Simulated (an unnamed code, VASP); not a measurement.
# ZrS: VASP beside the unnamed code

File INCAR:

```
SYSTEM = ZrS
PREC     = Accurate       ! precision mode
ENCUT    = 520            ! plane-wave cutoff, eV
EDIFF    = 1E-6           ! SCF threshold, eV
ISMEAR   = 0              ! smearing method
SIGMA    = 0.15           ! smearing width, eV
LREAL    = .FALSE.        ! projectors in reciprocal space
LASPH    = .TRUE.         ! aspherical terms in the spheres
NELM     = 100            ! most SCF steps
ALGO     = Normal         ! electronic algorithm
ISIF     = 2              ! what is computed and relaxed
LWAVE    = .FALSE.        ! write WAVECAR
LCHARG   = .TRUE.         ! write CHGCAR
GGA      = PS             ! functional
LELF     = .TRUE.         ! ELF
LVHAR    = .TRUE.       
NBANDS   = 16             ! bands
```

KPOINTS

```
Automatic mesh
0
G
  16 16 16
  0 0 0
```

Contents of POSCAR:

```
ZrS
1.0
    0.0000000000      2.7126746864      2.4627329923
    2.5747223715      0.0000000000      2.4627329923
    2.5747223715      2.7126746864      0.0000000000
Zr S
1 1
Direct
    0.0000000000      0.0000000000      0.0000000000
    0.5000000000      0.5000000000      0.5000000000
```

Input for the unnamed code:

```yaml
crystal:
  lattice:
    - [0.0, 2.7126746864, 2.4627329923]
    - [2.5747223715, 0.0, 2.4627329923]
    - [2.5747223715, 2.7126746864, 0.0]
  atoms:
    - { symbol: Zr, position: [0.0, 0.0, 0.0] }
    - { symbol: S, position: [0.5, 0.5, 0.5] }
basis:
  ecutwfc: 420
kpoints:
  mp_grid: { grid: [16, 16, 16] }
hamiltonian:
  xc: pbesol
  pseudopotentials: { kind: paw, paw: { folder: soft_1 } }
scf:
  occupations: { method: gaussian, width: 0.15 }
output:
  forces: true
  stress: true
  eigenvalues: true
```

Change from the starting cell: strain +e along x and -e along y -0.0267, strain +e along z and -e/2 along x and y -0.0467.

Alike in both runs: task single point; functional PBEsol; k mesh 16 × 16 × 16; occupations gaussian, width 0.15 eV; no spin polarisation.

|  | VASP | unnamed code |
| --- | --- | --- |
| version | VASP 6.6.1 | unnamed code |
| potentials or method | VASP PAW PBE potentials, release 64 (Zr_sv, S) | scalar-relativistic, plane waves, PAW |
| plane-wave cutoff (eV) | 520 | 420 |
| valence electrons in the cell | 18 | 18 |

```tsv
	VASP	unnamed code	unnamed code less VASP
gap on the k mesh at the Fermi level (eV)	none	none	-
pressure (GPa)	3.4	3.2	-0.20
traceless stress, the component that is largest in VASP (GPa)	16.06	15.97	-0.084
```

VASP's potentials were made for PBE, not for PBEsol, and the unnamed code warns of the same on its side. A gap of «none» marks a metal or a gap that the smearing closes.

Time and hardware:

- unnamed code: 35 s of wall time on 1 thread of an Arm Neoverse N1, started by `dft run input.yaml --threads 1 --pin off --max-ram 2048MiB --backend cpu --events-out ev --progress --plain --runs-dir out`.

Each time is that of a single run on a host shared with other jobs, which can slow it. A run may also have computed things that aren't shown. The unnamed code was a development build. These times show the scale of the cost.
